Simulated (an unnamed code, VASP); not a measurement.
**One calculation of Si2N, two programs**

```
Si N
1.0
    -1.41435    2.00177    4.07967
     1.41435   -2.00177    4.07967
     1.41435    2.00177   -4.07967
Si N
2 1
Cartesian
  0.0000 0.0000 7.3212
  1.4143 0.0000 1.9570
  0.0000 0.0000 0.9229
```

Change from the starting cell: the structure that the rattled anti-rutile type (P4_2/mnm, No. 136) fell into.

Alike in both runs: functional PBE; k mesh 20 × 20 × 20; occupations gaussian, width 0.1 eV; no spin polarisation.

The unnamed code relaxed the structure, and its values are those at the end. VASP's run is a single point on that final structure, the one shown.

|  | VASP | unnamed code |
| --- | --- | --- |
| version | VASP 6.6.1 | unnamed code |
| potentials or method | VASP PAW PBE potentials, release 64 (Si, N) | scalar-relativistic, plane waves, PAW |
| plane-wave cutoff (eV) | 520 | 420 |
| valence electrons in the cell | 13 | 13 |

VASP gave:

| Quantity | Value |
| --- | --- |
| gap on the k mesh at the Fermi level (eV) | none |
| pressure (GPa) | -0.2 |
| rms of the force components (eV/Å) | 0.006 |

Problem. What did the unnamed code give for the same quantities?

Solution. gap on the k mesh at the Fermi level (eV): none; pressure (GPa): 0.0; rms of the force components (eV/Å): 0.000.

A gap of «none» marks a metal or a gap that the smearing closes.

How long it took:

|  | unnamed code | VASP |
| --- | --- | --- |
| wall time | 243 s | not given |
| run on | 1 thread | 1 core |
| processor | Intel Xeon 6975P-C (Granite Rapids) | Intel Xeon 8259CL |
| launch command | `dft run input.yaml --threads 1 --pin off --max-ram 2560MiB --backend cpu --events-out ev --progress --plain --runs-dir out` | `mpirun -np 1 vasp_std > vasp.out` |

Each run was timed once on a host shared with other jobs, which can slow it. The unnamed code's time covers its whole relaxation, of 7 steps. The unnamed code was a development build. These times show the scale of the cost.
